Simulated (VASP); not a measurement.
# WS (P6_3/mmc) in VASP: single point with PBE

Aim: the single point of WS with PBE.

All numbers are computed with VASP 6.6.1; they aren't measurements. Logs are shortened: lines on timing, memory, paths and dates and some standing lists are left out, and cuts for length are marked.

**1. The cell of the first run**

The structure is hexagonal, space group P6_3/mmc (No. 194). The conventional cell has a = 3.151 Å, b = 3.151 Å, c = 6.759 Å, α = 90.00°, β = 90.00°, γ = 120.00°. Within 3.4 Å of W (site symmetry -3m) lie 6 S at 2.48 Å and 8 W at 3.15 to 3.38 Å. Within 3.3 Å of S (site symmetry -6m2) lie 6 W at 2.48 Å and 6 S at 3.15 Å.

**2. Single point, PBE, collinear spin**

Input file INCAR:

```
PREC = Accurate ; ENCUT = 520
EDIFF = 1E-7 ; ISMEAR = 0
SIGMA = 0.1 ; LREAL = F
LASPH = T ; NELM = 150
ALGO = Normal ; ISIF = 2
LWAVE = F ; LCHARG = F
ISPIN = 2 ; MAGMOM = 1 -1 0 0
LORBIT = 11 ; LMAXMIX = 4
GGA = PE ; NBANDS = 32
```

Input file KPOINTS:

```
regular mesh
0
Gamma
  12 12 8
```

Input file POSCAR:

```
WS
1.0
    3.1510673563      0.0000000000      0.0000000000
   -1.5755336781      2.7289043796      0.0000000000
    0.0000000000      0.0000000000      6.7594819029
W S
2 2
Direct
    0.0000000000      0.0000000000      0.0000000000
    0.0000000000      0.0000000000      0.5000000000
    0.3333333333      0.6666666667      0.2500000000
    0.6666666667      0.3333333333      0.7500000000
```

Potentials or basis: VASP PAW PBE potentials, release 64 (W_sv, S).

The run is started by

```bash
$ cat potpaw_PBE.64/W_sv/POTCAR potpaw_PBE.64/S/POTCAR > POTCAR
$ mpirun -np 1 vasp_std > vasp.out
```

OUTCAR:

```text
PREC = Accurate
   ENCUT = 520
   EDIFF = 1E-7
   ISMEAR = 0
   LREAL = F
   LASPH = T
   NELM = 150
   ISIF = 2
   ISPIN = 2
   LORBIT = 11
   GGA = PE

 ion  position               nearest neighbor table
   1  0.000  0.000  0.000-   3 2.48   4 2.48   3 2.48   4 2.48   4 2.48   3 2.48   2 3.38   2 3.38

   2  0.000  0.000  0.500-   3 2.48   4 2.48   3 2.48   4 2.48   4 2.48   3 2.48   1 3.38   1 3.38

   3  0.333  0.667  0.250-   1 2.48   2 2.48   1 2.48   2 2.48   1 2.48   2 2.48
   4  0.667  0.333  0.750-   1 2.48   2 2.48   1 2.48   2 2.48   1 2.48   2 2.48

  LATTYP: Found a hexagonal cell.
 ALAT       =     3.1510673563
 C/A-ratio  =     2.1451404044

  Lattice vectors:

 A1 = (   3.1510673563,   0.0000000000,   0.0000000000)
 A2 = (  -1.5755336781,   2.7289043796,   0.0000000000)
 A3 = (   0.0000000000,   0.0000000000,   6.7594819029)

Analysis of symmetry for initial positions (statically):
=====================================================================
 Subroutine PRICEL returns:
 Original cell was already a primitive cell.

 Routine SETGRP: Setting up the symmetry group for a
 hexagonal supercell.

 Subroutine GETGRP returns: Found 24 space group operations
 (whereof 12 operations were pure point group operations)
 out of a pool of 24 trial point group operations.

The static configuration has the point symmetry D_3d.
 The point group associated with its full space group is D_6h.

Analysis of symmetry for dynamics (positions and initial velocities):
=====================================================================
 Subroutine PRICEL returns:
 Original cell was already a primitive cell.

 Routine SETGRP: Setting up the symmetry group for a
 hexagonal supercell.

 Subroutine GETGRP returns: Found 24 space group operations
 (whereof 12 operations were pure point group operations)
 out of a pool of 24 trial point group operations.

The dynamic configuration has the point symmetry D_3d.
 The point group associated with its full space group is D_6h.

Analysis of structural, dynamic, and magnetic symmetry:
=====================================================================
 Subroutine PRICEL returns:
 Original cell was already a primitive cell.

 Routine SETGRP: Setting up the symmetry group for a
 hexagonal supercell.

 Subroutine GETGRP returns: Found 24 space group operations
 (whereof 12 operations were pure point group operations)
[... 134 lines left out ...]
   AEXX    =    0.0000 exact exchange contribution
   IVDW    =     0    specifies the selected vdW correction
   LEPSILON=     F    determine dielectric tensor
   LRPA    =     F    only Hartree local field effects (RPA)
 spin polarized calculation
 Gauss-broadening in eV      SIGMA  =   0.10
  energy-cutoff  :      520.00
  volume of cell :       58.12
 maximum number of plane-waves:      1582
 NGX is ok and might be reduce to    24

 number of electron      39.9999994 magnetization      -0.0000000

 number of electron      39.9999994 magnetization       0.0000000

 Free energy of the ion-electron system (eV)
  ---------------------------------------------------
  ext. energy  EPLUGINS =         0.00000000
  ---------------------------------------------------
  free energy    TOTEN  =       -33.70634645 eV

  energy without entropy =      -33.69604924  energy(sigma->0) =      -33.70119784

 E-fermi :  11.9740     XC(G=0): -12.7899

 val. band max:       11.9413745161   @ k =   0.1667   0.0000   0.0000
 cond. band min:      11.9902636715   @ k =   0.2500   0.2500   0.3750
 fundamental gap:      0.0488891554
 Fermi energy:        11.9740191183

 spin component 1

 k-point     1 :       0.0000    0.0000    0.0000
  band No.  band energies     occupation
      1     -62.8870      1.00000
      2     -62.8831      1.00000
      3     -27.4214      1.00000
      4     -27.2648      1.00000
      5     -26.9163      1.00000
      6     -26.9163      1.00000
[... 829 lines left out ...]
     31      21.0420      0.00000
     32      21.3408      0.00000

 [... further k-points ...]

 spin component 2

 k-point     1 :       0.0000    0.0000    0.0000
  band No.  band energies     occupation
      1     -62.8870      1.00000
      2     -62.8831      1.00000
      3     -27.4214      1.00000
      4     -27.2648      1.00000
      5     -26.9163      1.00000
      6     -26.9163      1.00000
[... 829 lines left out ...]
     31      21.0420      0.00000
     32      21.3408      0.00000

 [... further k-points ...]

------------------------ aborting loop because EDIFF is reached ----------------------------------------

  FORCE on cell =-STRESS in cart. coord.  units (eV):
  Direction    XX          YY          ZZ          XY          YZ          ZX
  --------------------------------------------------------------------------------------
  -------------------------------------------------------------------------------------
  Total        0.0746611      0.0746611      0.1690053      0.0000000     -0.0000000      0.0000000
  in kB        2.0579999      2.0579999      4.6585572      0.0000000     -0.0000000      0.0000000
  external PRESSURE =       2.9248524 kB  Pullay stress =       0.0000000 kB

 VOLUME and BASIS-vectors are now :
 -----------------------------------------------------------------------------
  energy-cutoff  :      520.00
  volume of cell :       58.12
      direct lattice vectors                 reciprocal lattice vectors
     3.151067356  0.000000000  0.000000000     0.317352785  0.183223716  0.000000000
    -1.575533678  2.728904380  0.000000000     0.000000000  0.366447431  0.000000000
     0.000000000  0.000000000  6.759481903     0.000000000  0.000000000  0.147940332

 POSITION                                       TOTAL-FORCE (eV/Angst)
 -----------------------------------------------------------------------------------
      0.00000      0.00000      0.00000        -0.000000      0.000000     -0.000000
      0.00000      0.00000      3.37974        -0.000000      0.000000     -0.000000
     -0.00000      1.81927      1.68987        -0.000000      0.000000      0.000000
      1.57553      0.90963      5.06961         0.000000     -0.000000      0.000000
 -----------------------------------------------------------------------------------
    total drift:                               -0.000000      0.000000      0.000000

  FREE ENERGIE OF THE ION-ELECTRON SYSTEM (eV)
  ---------------------------------------------------
  free  energy   TOTEN  =       -33.7063464477 eV

  energy  without entropy=      -33.6960492363  energy(sigma->0) =      -33.70119784

 total charge

# of ion       s       p       d       tot
------------------------------------------
    1        2.269   6.230   3.509  12.009
    2        2.269   6.230   3.509  12.009
    3        1.309   2.401   0.000   3.710
    4        1.309   2.401   0.000   3.710
--------------------------------------------------
tot          7.156  17.263   7.019  31.437

 magnetization (x)

# of ion       s       p       d       tot
------------------------------------------
    1        0.000   0.000   0.000   0.000
    2       -0.000  -0.000  -0.000  -0.000
    3        0.000   0.000   0.000   0.000
    4        0.000   0.000   0.000   0.000
--------------------------------------------------
tot          0.000   0.000   0.000   0.000
```

Wall time 6.6 min (1 thread of Intel Xeon 8259CL, shared host); peak memory 0.37 GiB.

What came out:

```
Free energy                                           : -33.7063 eV
Pressure                                              : 0.3 GPa
Band gap on the k mesh                                : zero (filled and empty bands overlap)
Net moment                                            : 0.00 μB per cell
Valence electrons inside the program's atomic spheres : W 12.01; S 3.71
```

Levels at points of the mesh, in eV from the Fermi level:
Spin up:
| k point | band 18 | band 19 | band 20 | band 21 | band 22 | band 23 |
| --- | --- | --- | --- | --- | --- | --- |
| (0.00, 0.00, 0.00) | -2.17 | -2.17 | -1.52 | -1.52 | -0.37 | 0.34 |
| (0.50, 0.00, 0.00) | -3.78 | -0.95 | 0.92 | 1.85 | 1.93 | 2.13 |
| (0.00, 0.00, 0.50) | -2.43 | -1.01 | -1.01 | -1.01 | -1.01 | 1.49 |
| (0.50, 0.00, 0.50) | -3.73 | 0.61 | 0.61 | 1.65 | 1.65 | 2.03 |
Spin down:
```tsv
k point	band 16	band 17	band 18	band 19	band 20	band 21	band 22	band 23	band 24	band 25
(0.00, 0.00, 0.00)	-2.29	-2.29	-2.17	-2.17	-1.52	-1.52	-0.37	0.34	0.34	2.79
(0.50, 0.00, 0.00)	-4.63	-3.79	-3.78	-0.95	0.92	1.85	1.93	2.13	2.86	3.04
(0.00, 0.00, 0.50)	-4.41	-2.43	-2.43	-1.01	-1.01	-1.01	-1.01	1.49	1.49	1.49
(0.50, 0.00, 0.50)	-5.24	-3.73	-3.73	0.61	0.61	1.65	1.65	2.03	2.03	3.17
```

Caveat: spin-orbit coupling is left out, which moves the levels of the heavy elements.

The gap in the log of VASP goes by the Fermi energy; the results here count the filled bands.